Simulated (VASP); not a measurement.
# Ni (P6_3/mmc) in VASP: notebook, part 2 of 2

VASP 6.6.1.

## 5. Single point, PBEsol (9.12 Å³/atom)

This run uses another cell than the first one, of 9.12 Å³/atom.

Contents of INCAR:

```
SYSTEM = Ni
PREC     = Accurate       ! precision mode
ENCUT    = 520            ! plane-wave cutoff, eV
EDIFF    = 1E-7           ! SCF threshold, eV
ISMEAR   = -1             ! smearing method
SIGMA    = 0.1            ! smearing width, eV
LREAL    = .FALSE.        ! projectors in reciprocal space
LASPH    = .TRUE.         ! aspherical terms in the spheres
NELM     = 100            ! most SCF steps
ALGO     = Normal         ! electronic algorithm
ISIF     = 2              ! what is computed and relaxed
LWAVE    = .FALSE.        ! write WAVECAR
LCHARG   = .FALSE.        ! write CHGCAR
GGA      = PS             ! functional
NBANDS   = 28             ! bands
```

Contents of KPOINTS:

```
regular mesh
0
G
  17 17 5
  0 0 0
```

Contents of POSCAR:

```
Ni
1.0
    2.3431031985      0.0000000000      0.0000000000
   -1.1715515992      2.0291868935      0.0000000000
    0.0000000000      0.0000000000      7.6758944014
Ni
4
Direct
    1.0000000000      1.0000000000      0.0000000000
    1.0000000000      1.0000000000      0.5000000000
    0.3333333333      0.6666666667      0.2500000000
    0.6666666667      0.3333333333      0.7500000000
```

Potentials or basis: VASP PAW PBE potentials, release 64 (Ni).

On the command line:

```sh
> cat potpaw_PBE.64/Ni/POTCAR > POTCAR
> mpirun -np 1 vasp_std > vasp.out
```

OUTCAR:

```text
SYSTEM = Ni
   PREC = Accurate
   ENCUT = 520
   EDIFF = 1E-7
   ISMEAR = -1
   LREAL = .FALSE.
   LASPH = .TRUE.
   NELM = 100
   ISIF = 2
   GGA = PS

 ion  position               nearest neighbor table
   1  0.000  0.000  0.000-   3 2.35   4 2.35   3 2.35   4 2.35   4 2.35   3 2.35
   2  0.000  0.000  0.500-   3 2.35   4 2.35   3 2.35   4 2.35   4 2.35   3 2.35
   3  0.333  0.667  0.250-   1 2.35   2 2.35   1 2.35   2 2.35   1 2.35   2 2.35
   4  0.667  0.333  0.750-   1 2.35   2 2.35   1 2.35   2 2.35   1 2.35   2 2.35

  LATTYP: Found a hexagonal cell.
 ALAT       =     2.3431031985
 C/A-ratio  =     3.2759523380
[... 944 lines left out ...]
  --------------------------------------------------------------------------------------
  -------------------------------------------------------------------------------------
  Total        9.0385059      9.0385059      9.0402711      0.0000000     -0.0000000      0.0000000
  in kB      396.7937028    396.7937028    396.8711946      0.0000000     -0.0000000      0.0000000
  external PRESSURE =     396.8195334 kB  Pullay stress =       0.0000000 kB

 VOLUME and BASIS-vectors are now :
 -----------------------------------------------------------------------------
  energy-cutoff  :      520.00
  volume of cell :       36.50
      direct lattice vectors                 reciprocal lattice vectors
     2.343103199  0.000000000  0.000000000     0.426784446  0.246404115  0.000000000
    -1.171551599  2.029186893  0.000000000     0.000000000  0.492808229  0.000000000
     0.000000000  0.000000000  7.675894401     0.000000000  0.000000000  0.130277978

 POSITION                                       TOTAL-FORCE (eV/Angst)
 -----------------------------------------------------------------------------------
      0.00000      0.00000      0.00000         0.000000      0.000000      0.000000
      0.00000      0.00000      3.83795         0.000000      0.000000      0.000000
     -0.00000      1.35279      1.91897        -0.000000     -0.000000      0.000000
      1.17155      0.67640      5.75692         0.000000      0.000000     -0.000000
 -----------------------------------------------------------------------------------
    total drift:                                0.000000     -0.000000      0.000000

  FREE ENERGIE OF THE ION-ELECTRON SYSTEM (eV)
  ---------------------------------------------------
  free  energy   TOTEN  =       -23.9501070180 eV

  energy  without entropy=      -23.6367934193  energy(sigma->0) =      -23.79345022
```

OSZICAR:

```text
N       E                     dE             d eps       ncg     rms          rms(c)
DAV:   1     0.251893368499E+03    0.25189E+03   -0.18110E+04  5856   0.215E+03
DAV:   2    -0.139552713707E+02   -0.26585E+03   -0.25473E+03  5544   0.359E+02
DAV:   3    -0.284315986654E+02   -0.14476E+02   -0.13985E+02  5916   0.114E+02
[... 11 lines left out ...]
DAV:  15    -0.239501079787E+02    0.82498E-06   -0.13654E-05  6344   0.598E-02    0.615E-03
DAV:  16    -0.239501073726E+02    0.60609E-06   -0.17033E-06  6412   0.181E-02    0.152E-03
DAV:  17    -0.239501072111E+02    0.16146E-06   -0.10496E-07  3096   0.408E-03    0.617E-04
DAV:  18    -0.239501070399E+02    0.17122E-06   -0.16101E-08  2932   0.150E-03    0.336E-04
DAV:  19    -0.239501070180E+02    0.21877E-07   -0.83568E-09  2908   0.117E-03
   1 F= -.23950107E+02 E0= -.23793450E+02  d E =-.313314E+00
```

stdout:

```text
POSCAR found type information on POSCAR Ni
 POSCAR found :  1 types and       4 ions
 scaLAPACK will be used
 -----------------------------------------------------------------------------
|                                                                             |
|                                                                             |
|     You enforced a specific xc type in the INCAR file but a different       |
|     I HOPE YOU KNOW WHAT YOU ARE DOING!                                     |
|                                                                             |
 -----------------------------------------------------------------------------

 LDA part: xc-table for (Slater+PW92), standard interpolation
 POSCAR, INCAR and KPOINTS ok, starting setup
 FFT: planning ... GRIDC
 FFT: planning ... GRID_SOFT
 FFT: planning ... GRID
 WAVECAR not read
 entering main loop
```

Wall time 57 s (1 thread of Intel Xeon 6975P-C (Granite Rapids), shared host); peak memory 0.2 GiB.

What came out:

- Free energy: -23.9501 eV
- Pressure: 39.7 GPa
- Band gap on the k mesh: zero (bands 20 and 21 overlap by 0.74 eV)

Caveat: the cell stands under pressure; the PAW data sets were made with another functional, which shifts forces and pressure a little; the run has no spin polarisation. Spin polarisation is off, so any magnetic state and its effect on volume and gap are missing.

## 6. Single point, PBEsol (9.54 Å³/atom)

This run uses another cell than the first one, of 9.54 Å³/atom.

Contents of INCAR:

```
PREC     = Accurate       # precision mode
ENCUT    = 520            # plane-wave cutoff, eV
EDIFF    = 1E-7           # SCF threshold, eV
ISMEAR   = -1             # smearing method
SIGMA    = 0.1            # smearing width, eV
LREAL    = False          # projectors in reciprocal space
LASPH    = True           # aspherical terms in the spheres
NELM     = 60             # most SCF steps
ALGO     = Normal         # electronic algorithm
ISIF     = 2              # what is computed and relaxed
LWAVE    = False          # write WAVECAR
LCHARG   = False          # write CHGCAR
GGA      = PS             # functional
NBANDS   = 28             # bands
```

Contents of KPOINTS:

```
Automatic mesh
0
Gamma
  17 17 5
```

Contents of POSCAR:

```
Ni
1.0
    2.3780800446      0.0000000000      0.0000000000
   -1.1890400223      2.0594777309      0.0000000000
    0.0000000000      0.0000000000      7.7904768823
Ni
4
Direct
    1.0000000000      1.0000000000      0.0000000000
    1.0000000000      1.0000000000      0.5000000000
    0.3333333333      0.6666666667      0.2500000000
    0.6666666667      0.3333333333      0.7500000000
```

Potentials or basis: VASP PAW PBE potentials, release 64 (Ni).

On the command line:

```sh
> cat potpaw_PBE.64/Ni/POTCAR > POTCAR
> mpirun -np 1 vasp_std > vasp.out
```

Run time: 58 s. Hardware: 1 thread of Intel Xeon 6975P-C (Granite Rapids), shared host; peak memory 0.2 GiB.

Results (log left out):

| Quantity | Value |
| --- | --- |
| Free energy | -24.2724 eV |
| Pressure | 23.2 GPa |
| Band gap on the k mesh | zero (bands 20 and 21 overlap by 0.69 eV) |

Levels at points of the mesh, in eV from the Fermi level:
```tsv
k point	band 18	band 19	band 20	band 21	band 22	band 23
(0.00, 0.00, 0.00)	-0.82	-0.82	-0.53	-0.53	-0.50	-0.10
```

Caveat: the cell stands under pressure; the PAW data sets were made with another functional, which shifts forces and pressure a little; the run has no spin polarisation. Spin polarisation is off, so any magnetic state and its effect on volume and gap are missing.

## 7. Overview

```csv
spin,cell,k mesh,smearing,gap on the mesh (eV),pressure (GPa),moment (μB)
"collinear, ferromagnetic start","a = 2.345, b = 2.345, c = 7.683 Å, angles 90.0, 90.0, 120.0°, 4 atoms",17 × 17 × 5,fermi-dirac 0.05 eV,none,39.4,2.28
"collinear, ferromagnetic start","a = 2.380, b = 2.380, c = 7.798 Å, angles 90.0, 90.0, 120.0°, 4 atoms",17 × 17 × 5,fermi-dirac 0.05 eV,none,23.1,2.36
off,"a = 2.445, b = 2.445, c = 8.010 Å, angles 90.0, 90.0, 120.0°, 4 atoms",14 × 14 × 4,fermi-dirac 0.1 eV,none,0.2,-
off,"a = 2.343, b = 2.343, c = 7.676 Å, angles 90.0, 90.0, 120.0°, 4 atoms",17 × 17 × 5,fermi-dirac 0.1 eV,none,39.7,-
off,"a = 2.378, b = 2.378, c = 7.790 Å, angles 90.0, 90.0, 120.0°, 4 atoms",17 × 17 × 5,fermi-dirac 0.1 eV,none,23.2,-
```

Alike in all rows: task single point; level PBEsol; potentials or basis VASP PAW PBE potentials, release 64 (Ni); cutoff (eV) 520.

Caveats: the PAW data sets were made with another functional, which shifts forces and pressure a little; the cell stands under pressure (at least some runs).

Total energies depend on the potentials used, so only differences within one code and one set of settings carry meaning.
